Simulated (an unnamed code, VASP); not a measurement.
# One calculation of Bi2Te3, two programs

The input INCAR:

```
PREC = Accurate
ENCUT = 520
EDIFF = 1E-6
ISMEAR = -1
SIGMA = 0.01
LREAL = False
LASPH = True
NELM = 60
ALGO = Normal
ISIF = 2
LWAVE = False
LCHARG = True
GGA = PE
LELF = True
LVHAR = True
NBANDS = 32
```

KPOINTS

```
regular mesh
0
Gamma
  6 6 6
```

POSCAR

```
Bi2Te3
1.0
    2.1930000000      1.2661290000     10.1656670000
   -2.1930000000      1.2661290000     10.1656670000
    0.0000000000     -2.5322580000     10.1656670000
Bi Te
2 3
Direct
    0.4000000000      0.4000000000      0.4000000000
    0.5772001824      0.6227998176      0.6000000000
    0.0000000000      0.0000000000      0.0000000000
    0.2095000000      0.2095000000      0.2095000000
    0.7905000000      0.7905000000      0.7905000000
```

Input for the unnamed code:

```yaml
crystal:
  lattice:
    - [2.193, 1.266129, 10.165667]
    - [-2.193, 1.266129, 10.165667]
    - [0.0, -2.532258, 10.165667]
  atoms:
    - { symbol: Bi, position: [0.4, 0.4, 0.4] }
    - { symbol: Bi, position: [0.5772001823985408, 0.6227998176014592, 0.6] }
    - { symbol: Te, position: [0.0, 0.0, 0.0] }
    - { symbol: Te, position: [0.2095, 0.2095, 0.20950000000000002] }
    - { symbol: Te, position: [0.7905, 0.7905, 0.7905] }
basis:
  ecutwfc: 510.0
kpoints:
  mp_grid:
    grid: [6, 6, 6]
hamiltonian:
  xc: pbe
scf:
  convergence:
    dr2_threshold: 1.0e-10
  occupations:
    method: fermi_dirac
    width: 0.01
output:
  forces: true
```

Alike in both runs: task single point; functional PBE; k mesh 6 × 6 × 6; occupations fermi-dirac, width 0.01 eV; no spin polarisation.

```csv
,VASP,unnamed code
version,VASP 6.6.1,unnamed code
potentials or method,"VASP PAW PBE potentials, release 64 (Bi_d, Te), cutoff 520 eV","plane waves, PAW"
valence electrons in the cell,48,78
```

```tsv
	VASP	unnamed code	unnamed code less VASP
rms of the force components (eV/Å)	0.096	0.096	-0.0003
```

Atom by atom the forces differ by 0.006 eV/Å (rms over components). VASP's potentials hold 48 valence electrons a cell and the unnamed code's 78, so a difference there can come from the potentials and not from the codes.

Spin-orbit coupling is off throughout.
